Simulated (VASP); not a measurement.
# YTe (P-6m2) in VASP: notebook

Runs on YTe. Level: LDA. Tasks: relaxation of cell and atoms, single point.

Everything below comes from runs of VASP 6.6.1. Logs are shortened: lines on timing, memory, paths and dates and some standing lists are left out, and cuts for length are marked.

### 1 The cell of the first run

Symmetry: P-6m2, No. 187, hexagonal system. The conventional cell has a = 4.109 Å, b = 4.109 Å, c = 4.062 Å, α = 90.00°, β = 90.00°, γ = 120.00°. Within 4.2 Å of Y (site symmetry -6m2) lie 6 Te at 3.12 Å and 8 Y at 4.06 to 4.11 Å. Within 4.2 Å of Te (site symmetry -6m2) lie 6 Y at 3.12 Å and 8 Te at 4.06 to 4.11 Å.

### 2 Relaxation of cell and atoms, LDA

Contents of INCAR:

```
SYSTEM = YTe
ALGO = Normal
EDIFF = 1E-7
EDIFFG = -0.03
ENCUT = 500
GGA_COMPAT = .False.
IBRION = 2
ISIF = 3
ISMEAR = -1
LASPH = .True.
LCHARG = .False.
LREAL = .False.
LWAVE = .False.
NELM = 120
NELMIN = 4
NSW = 60
PREC = Accurate
SIGMA = 0.05
```

Contents of KPOINTS:

```
k-points
0
Gamma
  6 6 5
  0 0 0
```

Contents of POSCAR:

```
YTe
1.0
    4.1090940000      0.0000000000      0.0000000000
   -2.0545470000      3.5585797905      0.0000000000
    0.0000000000      0.0000000000      4.0616660000
Y Te
1 1
Direct
    0.0000000000      0.0000000000      0.0000000000
    0.3333333333      0.6666666667      0.5000000000
```

Potentials or basis: VASP PAW LDA potentials, release 64 (Y_sv, Te).

On the command line:

```sh
> cat potpaw_LDA.64/Y_sv/POTCAR potpaw_LDA.64/Te/POTCAR > POTCAR
> mpirun -np 1 vasp_std > vasp.out
```

OUTCAR:

```text
SYSTEM = YTe
   EDIFF = 1E-7
   EDIFFG = -0.03
   ENCUT = 500
   IBRION = 2
   ISIF = 3
   ISMEAR = -1
   LASPH = .True.
   LREAL = .False.
   NELM = 120
   NELMIN = 4
   NSW = 60
   PREC = Accurate

 ion  position               nearest neighbor table
   1  0.000  0.000  0.000-   2 3.12   2 3.12   2 3.12   2 3.12   2 3.12   2 3.12
   2  0.333  0.667  0.500-   1 3.12   1 3.12   1 3.12   1 3.12   1 3.12   1 3.12

  LATTYP: Found a hexagonal cell.
 ALAT       =     4.1090940000
 C/A-ratio  =     0.9884577963

  Lattice vectors:

 A1 = (   4.1090940000,   0.0000000000,   0.0000000000)
 A2 = (  -2.0545470000,   3.5585797905,   0.0000000000)
 A3 = (   0.0000000000,   0.0000000000,   4.0616660000)

Analysis of symmetry for initial positions (statically):
=====================================================================
 Subroutine PRICEL returns:
 Original cell was already a primitive cell.

 Routine SETGRP: Setting up the symmetry group for a
 hexagonal supercell.

 Subroutine GETGRP returns: Found 12 space group operations
 (whereof 12 operations were pure point group operations)
 out of a pool of 24 trial point group operations.

The static configuration has the point symmetry D_3h.

Analysis of symmetry for dynamics (positions and initial velocities):
=====================================================================
 Subroutine PRICEL returns:
 Original cell was already a primitive cell.

 Routine SETGRP: Setting up the symmetry group for a
 hexagonal supercell.

 Subroutine GETGRP returns: Found 12 space group operations
 (whereof 12 operations were pure point group operations)
 out of a pool of 24 trial point group operations.

The dynamic configuration has the point symmetry D_3h.

 Subroutine INISYM returns: Found 12 space group operations
 (whereof 12 operations are pure point group operations),
 and found     1 'primitive' translations

----------------------------------------------------------------------------------------

                                     Primitive cell

  volume of cell :      59.3919

  direct lattice vectors                    reciprocal lattice vectors
     4.109094000  0.000000000  0.000000000     0.243362649  0.140505491  0.000000000
    -2.054547000  3.558579791  0.000000000     0.000000000  0.281010982  0.000000000
     0.000000000  0.000000000  4.061666000     0.000000000  0.000000000  0.246204390

  length of vectors
     4.109094000  4.109094000  4.061666000     0.281010982  0.281010982  0.246204390

  position of ions in fractional coordinates (direct lattice)
     0.000000000  0.000000000  0.000000000
     0.333333333  0.666666667  0.500000000

  ion indices of the primitive-cell ions
   primitive index   ion index
                 1           1
                 2           2

----------------------------------------------------------------------------------------

 KPOINTS: k-points

Automatic generation of k-mesh.
 Grid dimensions read from file:
 generate k-points for:    6    6    5

 Generating k-lattice:

  Cartesian coordinates                     Fractional coordinates (reciprocal lattice)
     0.040560441  0.023417582  0.000000000     0.166666667  0.000000000  0.000000000
     0.000000000  0.046835164  0.000000000     0.000000000  0.166666667  0.000000000
     0.000000000  0.000000000  0.049240878     0.000000000  0.000000000  0.200000000

  Length of vectors
     0.046835164  0.046835164  0.049240878

  Shift w.r.t. Gamma in fractional coordinates (k-lattice)
     0.000000000  0.000000000  0.000000000

 Subroutine IBZKPT returns following result:
 ===========================================

 Found     21 irreducible k-points:

 Following reciprocal coordinates:
            Coordinates               Weight
  0.000000  0.000000  0.000000      1.000000
  0.166667  0.000000  0.000000      6.000000
  0.333333  0.000000  0.000000      6.000000
  0.500000  0.000000  0.000000      3.000000
  0.166667  0.166667  0.000000      6.000000
  0.333333  0.166667  0.000000     12.000000
[... 13 lines left out ...]
  0.333333  0.166667  0.400000     24.000000
  0.333333  0.333333  0.400000      4.000000
   k-points           NKPTS =     21   k-points in BZ     NKDIM =     21   number of bands    NBANDS=     12
   number of dos      NEDOS =    301   number of ions     NIONS =      2
   total plane-waves  NPLWV =  27000
   dimension x,y,z NGX =    30 NGY =   30 NGZ =   30
   dimension x,y,z NGXF=    60 NGYF=   60 NGZF=   60
   ions per type =               1   1
   NGX,Y,Z   is equivalent  to a cutoff of  12.14, 12.14, 12.28 a.u.
   NGXF,Y,Z  is equivalent  to a cutoff of  24.27, 24.27, 24.56 a.u.
 SYSTEM =  YTe
   PREC   = accura    normal or accurate (medium, high low for compatibility)
   ISTART =      0    job   : 0-new  1-cont  2-samecut
   ICHARG =      2    charge: 1-file 2-atom 10-const
   ISPIN  =      1    spin polarized calculation?
   LNONCOLLINEAR =      F non collinear calculations
   LSORBIT =      F    spin-orbit coupling
   LASPH  =      T    aspherical Exc in radial PAW
   ENCUT  =  500.0 eV  36.75 Ry    6.06 a.u.   7.49  7.49  7.41*2*pi/ulx,y,z
   NELM   =    120;   NELMIN=  4; NELMDL= -5     # of ELM steps
   EDIFF  = 0.1E-06   stopping-criterion for ELM
   LREAL  =      F    real-space projection
   EDIFFG = -.3E-01   stopping-criterion for IOM
   NSW    =     60    number of steps for IOM
   IBRION =      2    ionic relax: 0-MD 1-quasi-New 2-CG
   NFREE  =      1    steps in history (QN), initial steepest desc. (CG)
   ISIF   =      3    stress and relaxation
   ISYM   =      2    0-nonsym 1-usesym 2-fastsym
   POTIM  = 0.5000    time-step for ionic-motion
   TEBEG  =    0.0;   TEEND  =   0.0 temperature during run
   PSTRESS=    0.0 pullay stress
   NELECT =      17.0000    total number of electrons
   NUPDOWN=      -1.0000    fix difference up-down
   EMIN   =  10.00;   EMAX   =-10.00  energy-range for DOS
   EFERMI =   0.00;   METHOD = LEGACY
   ISMEAR =    -1;   SIGMA  =   0.05  broadening in eV -4-tet -1-fermi 0-gaus
   EFERMI_NEDOS =   21; number of points for ismear=-14 and -15
   IALGO  =     38    algorithm
   IMIX   =      4    mixing-type and parameters
     AMIX     =   0.40;   BMIX     =  1.00
     AMIX_MAG =   1.60;   BMIX_MAG =  1.00
  volume/ion in A,a.u.               =      29.70       200.40
  Fermi-wavevector in a.u.,A,eV,Ry     =   1.078902  2.038830 15.837594  1.164030
  Thomas-Fermi vector in A             =   2.214853
   LORBIT       =      0    0 simple, 1 ext, 2 COOP (PROOUT), +10 PAW based schemes
   GGA     = CA    functional components
   LHFCALC =     F    Hartree Fock is set to
   AEXX    =    0.0000 exact exchange contribution
   IVDW    =     0    specifies the selected vdW correction
   LEPSILON=     F    determine dielectric tensor
   LRPA    =     F    only Hartree local field effects (RPA)
 conjugate gradient relaxation of ions
 non-spin polarized calculation
  energy-cutoff  :      500.00
  volume of cell :       59.39
 maximum number of plane-waves:      1537
 NGX is ok and might be reduce to    30

--------------------------------------- Ionic step        1  -------------------------------------------

 number of electron      16.9999999 magnetization

 Free energy of the ion-electron system (eV)
  ---------------------------------------------------
  ext. energy  EPLUGINS =         0.00000000
  ---------------------------------------------------
  free energy    TOTEN  =       -13.47825119 eV

  energy without entropy =      -13.45479651  energy(sigma->0) =      -13.46652385

 E-fermi :   5.8003     XC(G=0):  -9.9258

 val. band max:        5.7575212511   @ k =   0.3333   0.1667   0.4000
 cond. band min:       5.9003891942   @ k =   0.1667   0.1667   0.2000
 fundamental gap:      0.1428679432
 Fermi energy:         5.8003320313

 k-point     1 :       0.0000    0.0000    0.0000
  band No.  band energies     occupation
      1     -37.2478      2.00000
      2     -17.3544      2.00000
      3     -17.3199      2.00000
      4     -17.3199      2.00000
      5      -6.7113      2.00000
      6       3.6115      2.00000
      7       3.6115      2.00000
      8       3.7892      2.00000
      9       4.7004      2.00000
     10       7.3175      0.00000
     11       8.1109      0.00000
     12       8.1109      0.00000

 k-point     2 :       0.1667    0.0000    0.0000
  band No.  band energies     occupation
      1     -37.2458      2.00000
      2     -17.3574      2.00000
      3     -17.3486      2.00000
      4     -17.3282      2.00000
      5      -6.5037      2.00000
      6       2.5337      2.00000
      7       3.5876      2.00000
      8       3.6366      2.00000
      9       4.9785      2.00000
     10       7.6424      0.00000
     11       7.9952      0.00000
     12       8.5221      0.00000
[... 440 lines left out ...]
 VOLUME and BASIS-vectors are now :
 -----------------------------------------------------------------------------
  energy-cutoff  :      500.00
  volume of cell :       55.31
      direct lattice vectors                 reciprocal lattice vectors
     4.011039859 -0.000000000 -0.000000000     0.249311908  0.143940297 -0.000000000
    -2.005519929  3.473662413  0.000000000     0.000000000  0.287880594 -0.000000000
     0.000000000  0.000000000  3.969366742    -0.000000000 -0.000000000  0.251929354

 POSITION                                       TOTAL-FORCE (eV/Angst)
 -----------------------------------------------------------------------------------
      0.00000      0.00000      0.00000        -0.000000      0.000000      0.000000
     -0.00000      2.31577      1.98468         0.000000     -0.000000      0.000000
 -----------------------------------------------------------------------------------
    total drift:                                0.000000     -0.000000     -0.000000

  FREE ENERGIE OF THE ION-ELECTRON SYSTEM (eV)
  ---------------------------------------------------
  free  energy   TOTEN  =       -13.5363878983 eV

  energy  without entropy=      -13.5120543612  energy(sigma->0) =      -13.52422113

--------------------------------------- Ionic step        6  -------------------------------------------

 number of electron      17.0000002 magnetization

 Free energy of the ion-electron system (eV)
  ---------------------------------------------------
  ext. energy  EPLUGINS =         0.00000000
  ---------------------------------------------------
  free energy    TOTEN  =       -13.53650351 eV

  energy without entropy =      -13.51260357  energy(sigma->0) =      -13.52455354

 E-fermi :   6.3916     XC(G=0): -10.2347

 val. band max:        6.3553801020   @ k =   0.3333   0.1667   0.4000
 cond. band min:       6.4811199259   @ k =   0.1667   0.0000   0.2000
 fundamental gap:      0.1257398239
 Fermi energy:         6.3915652898

 k-point     1 :       0.0000    0.0000    0.0000
  band No.  band energies     occupation
      1     -36.3798      2.00000
      2     -16.5207      2.00000
      3     -16.4681      2.00000
      4     -16.4681      2.00000
      5      -6.3556      2.00000
      6       4.2216      2.00000
      7       4.2216      2.00000
      8       4.4395      2.00000
      9       5.1751      2.00000
     10       8.3862      0.00000
     11       8.9038      0.00000
     12       8.9038      0.00000

 k-point     2 :       0.1667    0.0000    0.0000
  band No.  band energies     occupation
      1     -36.3768      2.00000
      2     -16.5208      2.00000
      3     -16.5124      2.00000
      4     -16.4794      2.00000
      5      -6.1111      2.00000
      6       3.0802      2.00000
      7       4.1927      2.00000
      8       4.2662      2.00000
      9       5.4843      2.00000
     10       8.5036      0.00000
     11       8.7744      0.00000
     12       9.3653      0.00000
[... 296 lines left out ...]
 VOLUME and BASIS-vectors are now :
 -----------------------------------------------------------------------------
  energy-cutoff  :      500.00
  volume of cell :       55.24
      direct lattice vectors                 reciprocal lattice vectors
     4.003518367 -0.000000000 -0.000000000     0.249780295  0.144210721 -0.000000000
    -2.001759184  3.467148611  0.000000000     0.000000000  0.288421441 -0.000000000
     0.000000000  0.000000000  3.979887264    -0.000000000 -0.000000000  0.251263399

 POSITION                                       TOTAL-FORCE (eV/Angst)
 -----------------------------------------------------------------------------------
     -2.00176      3.46715      0.00000        -0.000000     -0.000000      0.000000
     -0.00000      2.31143      1.98994         0.000000      0.000000     -0.000000
 -----------------------------------------------------------------------------------
    total drift:                                0.000000     -0.000000     -0.000000

  FREE ENERGIE OF THE ION-ELECTRON SYSTEM (eV)
  ---------------------------------------------------
  free  energy   TOTEN  =       -13.5365035141 eV

  energy  without entropy=      -13.5126035671  energy(sigma->0) =      -13.52455354

 reached required accuracy - stopping structural energy minimisation
```

It took 74 s on 1 thread of Intel Xeon (Emerald Rapids), shared host; peak memory 0.17 GiB.

Results:

```yaml
Free_energy: -13.5365 eV
Relaxed_volume: 27.62 Å³/atom
Relaxed_cell: a = 4.004 Å, b = 4.004 Å, c = 3.980 Å, α = 90.00°, β = 90.00°, γ = 120.00°
Space_group_after_relaxing_to_0.1_Å: P-6m2 (No. 187)
Energy_gained_by_relaxing: 29.1 meV/atom
Ionic_steps: 6
Pressure_after_relaxing: 0.1 GPa
Band_gap_on_the_k_mesh: zero (an odd number of electrons rules out a gap without spin polarisation)
```

Step by step:
```csv
step,energy change (eV),largest force (eV/Å),pressure (GPa),volume (Å³)
1,0.0000,0.0000,-4.35,59.39
2,-0.0243,0.0000,4.01,52.73
3,-0.0575,0.0000,-0.06,55.46
4,-0.0575,0.0000,0.04,55.38
5,-0.0581,0.0000,0.07,55.31
6,-0.0583,0.0000,0.09,55.24
```

Final structure:
```yaml
crystal:
  lattice:
    - [4.00352, 0.00000, 0.00000]
    - [-2.00176, 3.46715, 0.00000]
    - [0.00000, 0.00000, 3.97989]
  atoms:
    - { symbol: Y, position: [0.00000, 0.00000, 0.00000] }
    - { symbol: Te, position: [0.33333, 0.66667, 0.50000] }
```

Levels at points of the mesh, in eV from the Fermi level:
```tsv
k point	band 6	band 7	band 8	band 9	band 10	band 11	band 12
(0.00, 0.00, 0.00)	-2.17	-2.17	-1.95	-1.22	1.99	2.51	2.51
(0.50, 0.00, 0.00)	-5.57	-2.75	-2.08	-0.88	2.04	3.36	3.44
```

Caveat: spin-orbit coupling is left out, which moves the levels of the heavy elements; an odd number of electrons without spin polarisation forces a metal; a magnetic or distorted state may lie lower.

### 3 Single point, LDA

This run uses another cell than the first one, of 27.62 Å³/atom.

Contents of INCAR:

```
SYSTEM = YTe
ALGO = Normal ; EDIFF = 1E-6
ENCUT = 500 ; GGA_COMPAT = .False.
ISIF = 2 ; ISMEAR = -1
LASPH = .True. ; LCHARG = .False.
LREAL = .False. ; LWAVE = .False.
NBANDS = 16 ; NELM = 120
PREC = Accurate ; SIGMA = 0.05
```

KPOINTS is that of step 2.

Contents of POSCAR:

```
YTe
1.0
    4.0039863719      0.0000000000      0.0000000000
   -2.0019931859      3.4675539145      0.0000000000
    0.0000000000      0.0000000000      3.9781052411
Y Te
1 1
Direct
    0.0000000000      0.0000000000      0.0000000000
    0.3333333333      0.6666666667      0.5000000000
```

Potentials or basis: VASP PAW LDA potentials, release 64 (Y_sv, Te).

On the command line:

```sh
> cat potpaw_LDA.64/Y_sv/POTCAR potpaw_LDA.64/Te/POTCAR > POTCAR
> mpirun -np 1 vasp_std > vasp.out
```

It took 23 s on 1 thread of Intel Xeon 8481C, shared host; peak memory 0.17 GiB.

The run converged. Its results:

| Property | Result |
| --- | --- |
| Free energy | -13.5363 eV |
| Pressure | 0.1 GPa |
| Band gap on the k mesh | zero (an odd number of electrons rules out a gap without spin polarisation) |

Levels at points of the mesh, in eV from the Fermi level:
```
           k point  band 7  band 8  band 9  band 10  band 11  band 12
(0.00, 0.00, 0.00)   -2.17   -1.95   -1.22     1.99     2.51     2.51
(0.50, 0.00, 0.00)   -2.75   -2.08   -0.88     2.04     3.36     3.44
```

Caveat: spin-orbit coupling is left out, which moves the levels of the heavy elements; an odd number of electrons without spin polarisation forces a metal; a magnetic or distorted state may lie lower.

The gap in the log of VASP goes by the Fermi energy; the results here count the filled bands.